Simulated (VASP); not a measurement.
Runs of VASP 6.6.1 on SiS2. Symmetry: I-42d, No. 122, tetragonal system. The conventional cell has a = 5.559 Å, b = 5.559 Å, c = 8.674 Å, α = 90.00°, β = 90.00°, γ = 90.00°. Within 2.8 Å of S (site symmetry 2) lie 2 Si at 2.14 Å. Si (site symmetry -4) has 4 S at 2.14 Å within 2.8 Å. 

```tsv
level	potentials or basis	k mesh	cutoff (eV)	smearing	gap on the mesh (eV)	pressure (GPa)	largest force (eV/Å)
PBEsol	VASP PAW PBE potentials, release 64 (S, Si)	4 × 4 × 4	500	gaussian 0.01 eV	3.23	0.0	0.17
r2SCAN	VASP PAW PBE potentials, release 64 (S, Si)	6 × 6 × 6	550	gaussian 0.01 eV	(a)	0.0	-
PBEsol	VASP PAW PBE potentials, release 64 (S, Si)	6 × 6 × 6	500	fermi-dirac 0.02 eV	(b)	0.0	0.17
LDA	VASP PAW LDA potentials, release 64 (S, Si)	6 × 6 × 6	500	gaussian 0.01 eV	3.01	-1.8	0.04
```

Alike in all rows: task single point; no spin polarisation; cell as given.

Estimate the missing entries.

(a) 3.57; (b) 3.09.

Caveats: the PAW data sets were made with another functional, which shifts forces and pressure a little (at least some runs).

A k mesh can miss the band edges.

Wall time of the runs with 6 atoms in the input: PBEsol single point (2 runs), 90 s to 3.7 min each; LDA single point, 3.1 min; r2SCAN single point, 16 min. They ran on one MPI rank of Intel Xeon 8259CL. The times give a sense of scale, and aren't a controlled comparison. The hosts were shared, so the times are rough.
